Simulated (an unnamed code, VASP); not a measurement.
Given: the input of a run of the unnamed code on Ga.

File input.yaml:

```yaml
crystal:
  lattice:
    - [1.45, -4.065, 0.0]
    - [1.45, 4.065, 0.0]
    - [0.0, 0.0, 3.17]
  atoms:
    - { symbol: Ga, position: [0.133, 0.867, 0.75] }
    - { symbol: Ga, position: [0.867, 0.133, 0.25] }
kpoints:
  mp_grid: { grid: [10, 10, 8] }
scf:
  occupations: { method: gaussian, width: 0.05 }
hamiltonian:
  xc: pbe
  pseudopotentials: { kind: all_electron, lapw: { basis_error: 0.001 } }
output:
  forces: true
  stress: true
  eigenvalues: true
```

Potentials or basis: all-electron LAPW, scalar-relativistic.

Command:

```console
$ dft run input.yaml --threads 1 --pin off --max-ram 3072MiB --backend cpu --events-out ev --progress --plain --runs-dir out
```

Set up the same calculation for VASP 6.6.1. Potentials there: VASP PAW PBE potentials, release 64 (Ga_d).

As run (the cutoff follows the program's own potentials):

INCAR

```
ALGO = Normal
EDIFF = 1E-6
ENCUT = 520
GGA = PE
ISIF = 2
ISMEAR = 0
LASPH = True
LCHARG = False
LREAL = False
LWAVE = False
NBANDS = 20
NELM = 100
PREC = Accurate
SIGMA = 0.05
```

The input KPOINTS:

```
k-points
0
Gamma
  10 10 8
```

POSCAR

```
Ga
1.0
    1.4500000000     -4.0650000000      0.0000000000
    1.4500000000      4.0650000000      0.0000000000
    0.0000000000      0.0000000000      3.1700000000
Ga
2
Direct
    0.1330000000      0.8670000000      0.7500000000
    0.8670000000      0.1330000000      0.2500000000
```

Potentials or basis: VASP PAW PBE potentials, release 64 (Ga_d).

Run with:

```sh
$ cat potpaw_PBE.64/Ga_d/POTCAR > POTCAR
$ mpirun -np 1 vasp_std > vasp.out
```

Both were run:

|  | VASP | unnamed code | unnamed code less VASP |
| --- | --- | --- | --- |
| gap on the k mesh at the Fermi level (eV) | none | none | - |
| pressure (GPa) | 1.4 | 1.4 | +0.03 |
| traceless stress, the component that is largest in VASP (GPa) | -1.84 | -1.83 | +0.010 |
| rms of the force components (eV/Å) | 0.124 | 0.123 | -0.0009 |

Atom by atom the forces differ by 0.001 eV/Å (rms over components). A gap of «none» marks a metal or a gap that the smearing closes. The unnamed code ran all-electron here, and VASP with PAW potentials.

Run times:

- unnamed code: 42 s of wall time on 1 thread of an Intel Xeon Platinum 8488C (Sapphire Rapids), started by `dft run input.yaml --threads 1 --pin off --max-ram 3072MiB --backend cpu --events-out ev --progress --plain --runs-dir out`.

Each time is that of a single run on a shared host, so it is rough. A run may also have computed things that aren't shown. The unnamed code was a development build.
